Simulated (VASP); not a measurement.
# Cl (Pm-3m) in VASP: a series of runs

The runs below take Cl through single point, with PBE.

Program: VASP 6.6.1. These are calculated values, not measurements. Logs are shortened: lines on timing, memory, paths and dates and some standing lists are left out, and cuts for length are marked.

## (1) The cell of the first run

Symmetry: Pm-3m, No. 221, cubic system. Conventional cell: a = 2.836 Å, b = 2.836 Å, c = 2.836 Å, α = 90.00°, β = 90.00°, γ = 90.00°. Within 3.7 Å of Cl (site symmetry m-3m) lie 6 Cl at 2.84 Å.

## (2) Single point, PBE (22.82 Å³/atom)

INCAR reads:

```
SYSTEM = Cl
PREC     = Accurate       ! precision mode
ENCUT    = 520            ! plane-wave cutoff, eV
EDIFF    = 1E-6           ! SCF threshold, eV
ISMEAR   = -1             ! smearing method
SIGMA    = 0.05           ! smearing width, eV
LREAL    = .False.        ! projectors in reciprocal space
LASPH    = .True.         ! aspherical terms in the spheres
NELM     = 100            ! most SCF steps
ALGO     = Normal         ! electronic algorithm
ISIF     = 2              ! what is computed and relaxed
LWAVE    = .False.        ! write WAVECAR
LCHARG   = .True.         ! write CHGCAR
GGA      = PE             ! functional
LELF     = .True.         ! ELF
LVHAR    = .True.       
NBANDS   = 10             ! bands
```

KPOINTS reads:

```
Automatic mesh
0
Gamma
  18 18 18
  0 0 0
```

POSCAR reads:

```
Cl
1.0
    2.8364192157      0.0000000000      0.0000000000
    0.0000000000      2.8364192157      0.0000000000
    0.0000000000      0.0000000000      2.8364192157
Cl
1
Direct
    0.0000000000      0.0000000000      0.0000000000
```

Potentials or basis: VASP PAW PBE potentials, release 64 (Cl).

On the command line:

```
$ cat potpaw_PBE.64/Cl/POTCAR > POTCAR
$ mpirun -np 1 vasp_std > vasp.out
```

OUTCAR:

```text
SYSTEM = Cl
   PREC = Accurate
   ENCUT = 520
   EDIFF = 1E-6
   ISMEAR = -1
   LREAL = .False.
   LASPH = .True.
   NELM = 100
   ISIF = 2
   GGA = PE

 ion  position               nearest neighbor table
   1  0.000  0.000  0.000-

  LATTYP: Found a simple cubic cell.
 ALAT       =     2.8364192157

  Lattice vectors:

 A1 = (   2.8364192157,   0.0000000000,   0.0000000000)
 A2 = (   0.0000000000,   2.8364192157,   0.0000000000)
 A3 = (   0.0000000000,   0.0000000000,   2.8364192157)

Analysis of symmetry for initial positions (statically):
=====================================================================
 Subroutine PRICEL returns:
 Original cell was already a primitive cell.

 Routine SETGRP: Setting up the symmetry group for a
 simple cubic supercell.

 Subroutine GETGRP returns: Found 48 space group operations
 (whereof 48 operations were pure point group operations)
 out of a pool of 48 trial point group operations.

The static configuration has the point symmetry O_h .

Analysis of symmetry for dynamics (positions and initial velocities):
=====================================================================
 Subroutine PRICEL returns:
 Original cell was already a primitive cell.

 Routine SETGRP: Setting up the symmetry group for a
 simple cubic supercell.

 Subroutine GETGRP returns: Found 48 space group operations
 (whereof 48 operations were pure point group operations)
 out of a pool of 48 trial point group operations.

The dynamic configuration has the point symmetry O_h .

 Subroutine INISYM returns: Found 48 space group operations
 (whereof 48 operations are pure point group operations),
 and found     1 'primitive' translations

----------------------------------------------------------------------------------------

                                     Primitive cell

  volume of cell :      22.8198

  direct lattice vectors                    reciprocal lattice vectors
     2.836419216  0.000000000  0.000000000     0.352557194  0.000000000  0.000000000
     0.000000000  2.836419216  0.000000000     0.000000000  0.352557194  0.000000000
     0.000000000  0.000000000  2.836419216     0.000000000  0.000000000  0.352557194

  length of vectors
     2.836419216  2.836419216  2.836419216     0.352557194  0.352557194  0.352557194

  position of ions in fractional coordinates (direct lattice)
     0.000000000  0.000000000  0.000000000

  ion indices of the primitive-cell ions
   primitive index   ion index
                 1           1

----------------------------------------------------------------------------------------

 KPOINTS: Automatic mesh

Automatic generation of k-mesh.
 Grid dimensions read from file:
 generate k-points for:   18   18   18

 Generating k-lattice:

  Cartesian coordinates                     Fractional coordinates (reciprocal lattice)
     0.019586511  0.000000000  0.000000000     0.055555556  0.000000000  0.000000000
     0.000000000  0.019586511  0.000000000     0.000000000  0.055555556  0.000000000
     0.000000000  0.000000000  0.019586511     0.000000000  0.000000000  0.055555556

  Length of vectors
     0.019586511  0.019586511  0.019586511

  Shift w.r.t. Gamma in fractional coordinates (k-lattice)
     0.000000000  0.000000000  0.000000000

 Subroutine IBZKPT returns following result:
 ===========================================

 Found    220 irreducible k-points:

 Following reciprocal coordinates:
            Coordinates               Weight
  0.000000  0.000000  0.000000      1.000000
  0.055556  0.000000  0.000000      6.000000
  0.111111  0.000000  0.000000      6.000000
  0.166667  0.000000  0.000000      6.000000
  0.222222  0.000000  0.000000      6.000000
  0.277778  0.000000  0.000000      6.000000
[... 16 lines left out ...]
  0.277778  0.111111  0.000000     24.000000
  0.333333  0.111111  0.000000     24.000000
 [... further k-points ...]
   k-points           NKPTS =    220   k-points in BZ     NKDIM =    220   number of bands    NBANDS=     10
   number of dos      NEDOS =    301   number of ions     NIONS =      1
   total plane-waves  NPLWV =  13824
   dimension x,y,z NGX =    24 NGY =   24 NGZ =   24
   dimension x,y,z NGXF=    48 NGYF=   48 NGZF=   48
   ions per type =               1
   NGX,Y,Z   is equivalent  to a cutoff of  14.07, 14.07, 14.07 a.u.
   NGXF,Y,Z  is equivalent  to a cutoff of  28.13, 28.13, 28.13 a.u.
 SYSTEM =  Cl
   PREC   = accura    normal or accurate (medium, high low for compatibility)
   ISTART =      0    job   : 0-new  1-cont  2-samecut
   ICHARG =      2    charge: 1-file 2-atom 10-const
   ISPIN  =      1    spin polarized calculation?
   LNONCOLLINEAR =      F non collinear calculations
   LSORBIT =      F    spin-orbit coupling
   LASPH  =      T    aspherical Exc in radial PAW
   ENCUT  =  520.0 eV  38.22 Ry    6.18 a.u.   5.27  5.27  5.27*2*pi/ulx,y,z
   NELM   =    100;   NELMIN=  2; NELMDL= -5     # of ELM steps
   EDIFF  = 0.1E-05   stopping-criterion for ELM
   LREAL  =      F    real-space projection
   EDIFFG = 0.1E-04   stopping-criterion for IOM
   NSW    =      0    number of steps for IOM
   IBRION =     -1    ionic relax: 0-MD 1-quasi-New 2-CG
   NFREE  =      0    steps in history (QN), initial steepest desc. (CG)
   ISIF   =      2    stress and relaxation
   ISYM   =      2    0-nonsym 1-usesym 2-fastsym
   POTIM  = 0.5000    time-step for ionic-motion
   TEBEG  =    0.0;   TEEND  =   0.0 temperature during run
   PSTRESS=    0.0 pullay stress
   NELECT =       7.0000    total number of electrons
   NUPDOWN=      -1.0000    fix difference up-down
   EMIN   =  10.00;   EMAX   =-10.00  energy-range for DOS
   EFERMI =   0.00;   METHOD = LEGACY
   ISMEAR =    -1;   SIGMA  =   0.05  broadening in eV -4-tet -1-fermi 0-gaus
   EFERMI_NEDOS =   21; number of points for ismear=-14 and -15
   IALGO  =     38    algorithm
   IMIX   =      4    mixing-type and parameters
     AMIX     =   0.40;   BMIX     =  1.00
     AMIX_MAG =   1.60;   BMIX_MAG =  1.00
  volume/ion in A,a.u.               =      22.82       154.00
  Fermi-wavevector in a.u.,A,eV,Ry     =   1.104088  2.086424 16.585647  1.219011
  Thomas-Fermi vector in A             =   2.240556
   LORBIT       =      0    0 simple, 1 ext, 2 COOP (PROOUT), +10 PAW based schemes
   GGA     = PE    functional components
   LHFCALC =     F    Hartree Fock is set to
   AEXX    =    0.0000 exact exchange contribution
   IVDW    =     0    specifies the selected vdW correction
   LEPSILON=     F    determine dielectric tensor
   LRPA    =     F    only Hartree local field effects (RPA)
 non-spin polarized calculation
  energy-cutoff  :      520.00
  volume of cell :       22.82
 maximum number of plane-waves:       632
 NGX is ok and might be reduce to    24
   NGX = 11   NGY = 11   NGZ = 11

 number of electron       7.0000001 magnetization

 Free energy of the ion-electron system (eV)
  ---------------------------------------------------
  ext. energy  EPLUGINS =         0.00000000
  ---------------------------------------------------
  free energy    TOTEN  =        -1.17661203 eV

  energy without entropy =       -1.16629220  energy(sigma->0) =       -1.17145212

 E-fermi :   1.6684     XC(G=0):  -9.0155

 val. band max:        1.6454525645   @ k =   0.3333   0.2778   0.1111
 cond. band min:       1.6690812309   @ k =   0.1111   0.1111   0.0000
 fundamental gap:      0.0236286664
 Fermi energy:         1.6684290340

 k-point     1 :       0.0000    0.0000    0.0000
  band No.  band energies     occupation
      1     -14.2455      2.00000
      2       1.5354      1.86932
      3       1.5354      1.86932
      4       1.5354      1.86932
      5       9.9564      0.00000
      6      11.8655      0.00000
      7      11.8655      0.00000
      8      22.4814      0.00000
      9      22.4814      0.00000
     10      22.4814      0.00000

 k-point     2 :       0.0556    0.0000    0.0000
  band No.  band energies     occupation
      1     -14.2168      2.00000
      2       1.3101      1.99846
      3       1.5526      1.82051
      4       1.5526      1.82051
      5      10.0861      0.00000
      6      11.9019      0.00000
      7      12.0789      0.00000
      8      22.1036      0.00000
      9      22.1036      0.00000
     10      22.5010      0.00000

 k-point     3 :       0.1111    0.0000    0.0000
  band No.  band energies     occupation
      1     -14.1324      2.00000
      2       0.7163      2.00000
      3       1.6026      1.57713
      4       1.6026      1.57713
      5      10.3865      0.00000
      6      12.0095      0.00000
      7      12.7125      0.00000
      8      21.2557      0.00000
      9      21.2557      0.00000
     10      22.5581      0.00000

 k-point     4 :       0.1667    0.0000    0.0000
  band No.  band energies     occupation
      1     -13.9981      2.00000
      2      -0.0818      2.00000
      3       1.6808      0.87696
      4       1.6808      0.87696
      5      10.7480      0.00000
      6      12.1820      0.00000
      7      13.6654      0.00000
      8      20.2806      0.00000
      9      20.2806      0.00000
     10      22.6474      0.00000
[... 222 lines left out ...]
 k-point    22 :       0.2222    0.1111    0.0000
  band No.  band energies     occupation
      1     -13.7132      2.00000
      2      -0.8476      2.00000
      3       1.0103      2.00000
      4       1.8439      0.05814
      5      11.5338      0.00000
      6      13.0437      0.00000
      7      14.8145      0.00000
      8      18.3313      0.00000
      9      19.4206      0.00000
     10      21.7468      0.00000

 k-point    23 :       0.2778    0.1111    0.0000
  band No.  band energies     occupation
      1     -13.5166      2.00000
      2      -1.6658      2.00000
      3       1.1401      1.99995
      4       1.9511      0.00699
      5      11.9272      0.00000
      6      13.2772      0.00000
      7      15.3295      0.00000
      8      17.9935      0.00000
      9      18.6025      0.00000
     10      21.8898      0.00000

 k-point    24 :       0.3333    0.1111    0.0000
  band No.  band energies     occupation
      1     -13.3178      2.00000
      2      -2.3812      2.00000
      3       1.2677      1.99934
      4       2.0553      0.00087
      5      12.3493      0.00000
      6      13.5009      0.00000
      7      15.2158      0.00000
      8      17.9192      0.00000
      9      18.0225      0.00000
     10      22.0381      0.00000

 [... further k-points ...]

------------------------ aborting loop because EDIFF is reached ----------------------------------------

  FORCE on cell =-STRESS in cart. coord.  units (eV):
  Direction    XX          YY          ZZ          XY          YZ          ZX
  --------------------------------------------------------------------------------------
  -------------------------------------------------------------------------------------
  Total        0.1200802      0.1200802      0.1200802     -0.0000000     -0.0000000      0.0000000
  in kB        8.4308354      8.4308354      8.4308354     -0.0000000     -0.0000000      0.0000000
  external PRESSURE =       8.4308354 kB  Pullay stress =       0.0000000 kB

 VOLUME and BASIS-vectors are now :
 -----------------------------------------------------------------------------
  energy-cutoff  :      520.00
  volume of cell :       22.82
      direct lattice vectors                 reciprocal lattice vectors
     2.836419216  0.000000000  0.000000000     0.352557194  0.000000000  0.000000000
     0.000000000  2.836419216  0.000000000     0.000000000  0.352557194  0.000000000
     0.000000000  0.000000000  2.836419216     0.000000000  0.000000000  0.352557194

 POSITION                                       TOTAL-FORCE (eV/Angst)
 -----------------------------------------------------------------------------------
      0.00000      0.00000      0.00000         0.000000      0.000000      0.000000
 -----------------------------------------------------------------------------------
    total drift:                                0.000000      0.000000     -0.000000

  FREE ENERGIE OF THE ION-ELECTRON SYSTEM (eV)
  ---------------------------------------------------
  free  energy   TOTEN  =        -1.1766120288 eV

  energy  without entropy=       -1.1662922020  energy(sigma->0) =       -1.17145212
```

Run time: 28 s. Hardware: 1 thread of Oxide Virtual Turin-like, shared host; peak memory 0.13 GiB.

Results:

| Item | Value |
| --- | --- |
| Free energy | -1.1766 eV |
| Pressure | 0.8 GPa |
| Band gap on the k mesh | zero (an odd number of electrons rules out a gap without spin polarisation) |

Caveat: an odd number of electrons without spin polarisation forces a metal; a magnetic or distorted state may lie lower.

## (3) Single point, PBE (23.99 Å³/atom)

This run uses another cell than the first one, of 23.99 Å³/atom.

INCAR reads:

```
SYSTEM = Cl
  PREC = Accurate
  ENCUT = 520
  EDIFF = 1E-6
  ISMEAR = -1
  SIGMA = 0.05
  LREAL = .FALSE.
  LASPH = .TRUE.
  NELM = 60
  ALGO = Normal
  ISIF = 2
  LWAVE = .FALSE.
  LCHARG = .FALSE.
  GGA = PE
  NBANDS = 10
```

KPOINTS reads:

```
regular mesh
0
G
  18 18 18
  0 0 0
```

POSCAR reads:

```
Cl
1.0
    2.8840990321      0.0000000000      0.0000000000
    0.0000000000      2.8840990321      0.0000000000
    0.0000000000      0.0000000000      2.8840990321
Cl
1
Direct
    0.0000000000      0.0000000000      0.0000000000
```

Potentials or basis: VASP PAW PBE potentials, release 64 (Cl).

On the command line:

```
$ cat potpaw_PBE.64/Cl/POTCAR > POTCAR
$ mpirun -np 1 vasp_std > vasp.out
```

Wall time 20 s (1 thread of Oxide Virtual Turin-like, shared host); peak memory 0.13 GiB.

It converged, with:

- Free energy: -1.1767 eV
- Pressure: -0.9 GPa
- Band gap on the k mesh: zero (an odd number of electrons rules out a gap without spin polarisation)

Levels at points of the mesh, in eV from the Fermi level:
| k point | band 1 | band 2 | band 3 | band 4 | band 5 | band 6 | band 7 | band 8 |
| --- | --- | --- | --- | --- | --- | --- | --- | --- |
| (0.00, 0.00, 0.00) | -15.57 | -0.12 | -0.12 | -0.12 | 8.15 | 10.37 | 10.37 | 20.55 |
| (0.50, 0.00, 0.00) | -14.53 | -4.81 | 0.45 | 0.45 | 11.62 | 11.87 | 13.18 | 15.16 |
| (0.50, 0.50, 0.00) | -13.57 | -3.73 | -3.73 | 0.95 | 6.75 | 13.54 | 16.52 | 16.52 |
| (0.50, 0.50, 0.50) | -12.66 | -2.84 | -2.84 | -2.84 | 9.14 | 9.14 | 9.14 | 14.36 |

Caveat: an odd number of electrons without spin polarisation forces a metal; a magnetic or distorted state may lie lower.

The gap in the log of VASP goes by the Fermi energy; the results here count the filled bands.